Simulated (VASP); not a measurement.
Write the native input for VASP 6.6.1 that does the following.

```
Task                   : single point
Functional             : r2SCAN
Potentials or basis    : VASP PAW PBE potentials, release 64 (Al, N)
Cutoff                 : 520 eV
k mesh                 : 1 × 1 × 1, shifted
Occupations            : fermi-dirac, width 0.05 eV
Spin                   : no spin polarisation
Dipole correction      : no
Further INCAR settings : LREAL = Auto; ALGO = Normal; EDIFF = 1e-06; NBANDS = 246; ISYM = 0
```

AlN:

```
Al N
1.0
     9.34145    0.00000    0.00000
     0.00000   10.78657    0.00000
     0.00000    0.00000    9.96706
Al N
48 48
Direct
  0.16667 0.08333 0.24850
  0.16667 0.08333 0.74850
  0.00000 0.33333 0.24850
  0.00000 0.33333 0.74850
  0.50000 0.08333 0.24850
  0.50000 0.08333 0.74850
  0.33333 0.33333 0.24850
  0.33333 0.33333 0.74850
  0.16667 0.58333 0.24850
  0.16667 0.58333 0.74850
  0.00000 0.83333 0.24850
  0.00000 0.83333 0.74850
  0.83333 0.08333 0.24850
  0.83333 0.08333 0.74850
  0.66667 0.33333 0.24850
  0.66667 0.33333 0.74850
  0.50000 0.58333 0.24850
  0.50000 0.58333 0.74850
  0.33333 0.83333 0.24850
  0.33333 0.83333 0.74850
  0.83333 0.58333 0.24850
  0.83333 0.58333 0.74850
  0.66667 0.83333 0.24850
  0.66667 0.83333 0.74850
  0.00000 0.16667 0.49850
  0.00000 0.16667 0.99850
  0.33333 0.16667 0.49850
  0.33333 0.16667 0.99850
  0.16667 0.41667 0.49850
  0.16667 0.41667 0.99850
  0.00000 0.66667 0.49850
  0.00000 0.66667 0.99850
  0.66667 0.16667 0.49850
  0.66667 0.16667 0.99850
  0.50000 0.41667 0.49850
  0.50000 0.41667 0.99850
  0.33333 0.66667 0.49850
  0.33333 0.66667 0.99850
  0.16667 0.91667 0.49850
  0.16667 0.91667 0.99850
  0.83333 0.41667 0.49850
  0.83333 0.41667 0.99850
  0.66667 0.66667 0.49850
  0.66667 0.66667 0.99850
  0.50000 0.91667 0.49850
  0.50000 0.91667 0.99850
  0.83333 0.91667 0.49850
  0.83333 0.91667 0.99850
  0.00000 0.16667 0.18950
  0.00000 0.16667 0.68950
  0.33333 0.16667 0.18950
  0.33333 0.16667 0.68950
  0.16667 0.41667 0.18950
  0.16667 0.41667 0.68950
  0.00000 0.66667 0.18950
  0.00000 0.66667 0.68950
  0.66667 0.16667 0.18950
  0.66667 0.16667 0.68950
  0.50000 0.41667 0.18950
  0.50000 0.41667 0.68950
  0.33333 0.66667 0.18950
  0.33333 0.66667 0.68950
  0.16667 0.91667 0.18950
  0.16667 0.91667 0.68950
  0.83333 0.41667 0.18950
  0.83333 0.41667 0.68950
  0.66667 0.66667 0.18950
  0.66667 0.66667 0.68950
  0.50000 0.91667 0.18950
  0.50000 0.91667 0.68950
  0.83333 0.91667 0.18950
  0.83333 0.91667 0.68950
  0.16667 0.08333 0.43950
  0.16667 0.08333 0.93950
  0.00000 0.33333 0.43950
  0.00000 0.33333 0.93950
  0.50000 0.08333 0.43950
  0.50000 0.08333 0.93950
  0.33333 0.33333 0.43950
  0.33333 0.33333 0.93950
  0.16667 0.58333 0.43950
  0.16667 0.58333 0.93950
  0.00000 0.83333 0.43950
  0.00000 0.83333 0.93950
  0.83333 0.08333 0.43950
  0.83333 0.08333 0.93950
  0.66667 0.33333 0.43950
  0.66667 0.33333 0.93950
  0.50000 0.58333 0.43950
  0.50000 0.58333 0.93950
  0.33333 0.83333 0.43950
  0.33333 0.83333 0.93950
  0.83333 0.58333 0.43950
  0.83333 0.58333 0.93950
  0.66667 0.83333 0.43950
  0.66667 0.83333 0.93950
```

The input as run:

POSCAR

```
AlN
1.0
    9.3414480000      0.0000000000      0.0000000000
    0.0000000000     10.7865750000      0.0000000000
    0.0000000000      0.0000000000      9.9670570000
Al N
48 48
Direct
    0.1666670000      0.0833330000      0.2485000000
    0.1666670000      0.0833330000      0.7485000000
    0.0000000000      0.3333330000      0.2485000000
    0.0000000000      0.3333330000      0.7485000000
    0.5000000000      0.0833330000      0.2485000000
    0.5000000000      0.0833330000      0.7485000000
    0.3333330000      0.3333330000      0.2485000000
    0.3333330000      0.3333330000      0.7485000000
    0.1666670000      0.5833330000      0.2485000000
    0.1666670000      0.5833330000      0.7485000000
    0.0000000000      0.8333330000      0.2485000000
    0.0000000000      0.8333330000      0.7485000000
    0.8333330000      0.0833330000      0.2485000000
    0.8333330000      0.0833330000      0.7485000000
    0.6666670000      0.3333330000      0.2485000000
    0.6666670000      0.3333330000      0.7485000000
    0.5000000000      0.5833330000      0.2485000000
    0.5000000000      0.5833330000      0.7485000000
    0.3333330000      0.8333330000      0.2485000000
    0.3333330000      0.8333330000      0.7485000000
    0.8333330000      0.5833330000      0.2485000000
    0.8333330000      0.5833330000      0.7485000000
    0.6666670000      0.8333330000      0.2485000000
    0.6666670000      0.8333330000      0.7485000000
    0.0000000000      0.1666670000      0.4985000000
    0.0000000000      0.1666670000      0.9985000000
    0.3333330000      0.1666670000      0.4985000000
    0.3333330000      0.1666670000      0.9985000000
    0.1666670000      0.4166670000      0.4985000000
    0.1666670000      0.4166670000      0.9985000000
    0.0000000000      0.6666670000      0.4985000000
    0.0000000000      0.6666670000      0.9985000000
    0.6666670000      0.1666670000      0.4985000000
    0.6666670000      0.1666670000      0.9985000000
    0.5000000000      0.4166670000      0.4985000000
    0.5000000000      0.4166670000      0.9985000000
    0.3333330000      0.6666670000      0.4985000000
    0.3333330000      0.6666670000      0.9985000000
    0.1666670000      0.9166670000      0.4985000000
    0.1666670000      0.9166670000      0.9985000000
    0.8333330000      0.4166670000      0.4985000000
    0.8333330000      0.4166670000      0.9985000000
    0.6666670000      0.6666670000      0.4985000000
    0.6666670000      0.6666670000      0.9985000000
    0.5000000000      0.9166670000      0.4985000000
    0.5000000000      0.9166670000      0.9985000000
    0.8333330000      0.9166670000      0.4985000000
    0.8333330000      0.9166670000      0.9985000000
    0.0000000000      0.1666670000      0.1895000000
    0.0000000000      0.1666670000      0.6895000000
    0.3333330000      0.1666670000      0.1895000000
    0.3333330000      0.1666670000      0.6895000000
    0.1666670000      0.4166670000      0.1895000000
    0.1666670000      0.4166670000      0.6895000000
    0.0000000000      0.6666670000      0.1895000000
    0.0000000000      0.6666670000      0.6895000000
    0.6666670000      0.1666670000      0.1895000000
    0.6666670000      0.1666670000      0.6895000000
    0.5000000000      0.4166670000      0.1895000000
    0.5000000000      0.4166670000      0.6895000000
    0.3333330000      0.6666670000      0.1895000000
    0.3333330000      0.6666670000      0.6895000000
    0.1666670000      0.9166670000      0.1895000000
    0.1666670000      0.9166670000      0.6895000000
    0.8333330000      0.4166670000      0.1895000000
    0.8333330000      0.4166670000      0.6895000000
    0.6666670000      0.6666670000      0.1895000000
    0.6666670000      0.6666670000      0.6895000000
    0.5000000000      0.9166670000      0.1895000000
    0.5000000000      0.9166670000      0.6895000000
    0.8333330000      0.9166670000      0.1895000000
    0.8333330000      0.9166670000      0.6895000000
    0.1666670000      0.0833330000      0.4395000000
    0.1666670000      0.0833330000      0.9395000000
    0.0000000000      0.3333330000      0.4395000000
    0.0000000000      0.3333330000      0.9395000000
    0.5000000000      0.0833330000      0.4395000000
    0.5000000000      0.0833330000      0.9395000000
    0.3333330000      0.3333330000      0.4395000000
    0.3333330000      0.3333330000      0.9395000000
    0.1666670000      0.5833330000      0.4395000000
    0.1666670000      0.5833330000      0.9395000000
    0.0000000000      0.8333330000      0.4395000000
    0.0000000000      0.8333330000      0.9395000000
    0.8333330000      0.0833330000      0.4395000000
    0.8333330000      0.0833330000      0.9395000000
    0.6666670000      0.3333330000      0.4395000000
    0.6666670000      0.3333330000      0.9395000000
    0.5000000000      0.5833330000      0.4395000000
    0.5000000000      0.5833330000      0.9395000000
    0.3333330000      0.8333330000      0.4395000000
    0.3333330000      0.8333330000      0.9395000000
    0.8333330000      0.5833330000      0.4395000000
    0.8333330000      0.5833330000      0.9395000000
    0.6666670000      0.8333330000      0.4395000000
    0.6666670000      0.8333330000      0.9395000000
```

INCAR.step1

```
PREC = Accurate
ENCUT = 520
ISMEAR = -1
SIGMA = 0.05
LREAL = Auto
LASPH = True
NELM = 100
ISYM = 0
NBANDS = 246
GGA = PE
ALGO = Normal
EDIFF = 1E-4
LWAVE = True
LCHARG = False
```

INCAR.step2

```
PREC = Accurate
ENCUT = 520
EDIFF = 1E-6
ISMEAR = -1
SIGMA = 0.05
LREAL = Auto
LASPH = True
NELM = 100
ALGO = Normal
ISIF = 2
LWAVE = False
LCHARG = False
METAGGA = R2SCAN
LMIXTAU = True
ISYM = 0
NBANDS = 246
ISTART = 1
```

KPOINTS

```
Automatic mesh
0
Gamma
  1 1 1
  0.25 0.25 0.25
```

Potentials or basis: VASP PAW PBE potentials, release 64 (Al, N).

Launch:

```sh
$ cat potpaw_PBE.64/Al/POTCAR potpaw_PBE.64/N/POTCAR > POTCAR
$ cp INCAR.step1 INCAR
$ mpirun -np 1 vasp_std > vasp.out
$ cp INCAR.step2 INCAR
$ mpirun -np 1 vasp_std > vasp.out
```

It gave:

| Property | Result |
| --- | --- |
| Pressure | -1.6 GPa |
| Largest force | 0.013 eV/Å |
| Band gap on the k mesh | 5.82 eV |

Caveat: the PAW data sets were made with another functional, which shifts forces and pressure a little; a shifted mesh leaves out Γ, where band edges can lie.

Wall time 120 min on 1 thread of Oxide Virtual Turin-like Processor, with other jobs on the host, peak memory 1.3 GiB.
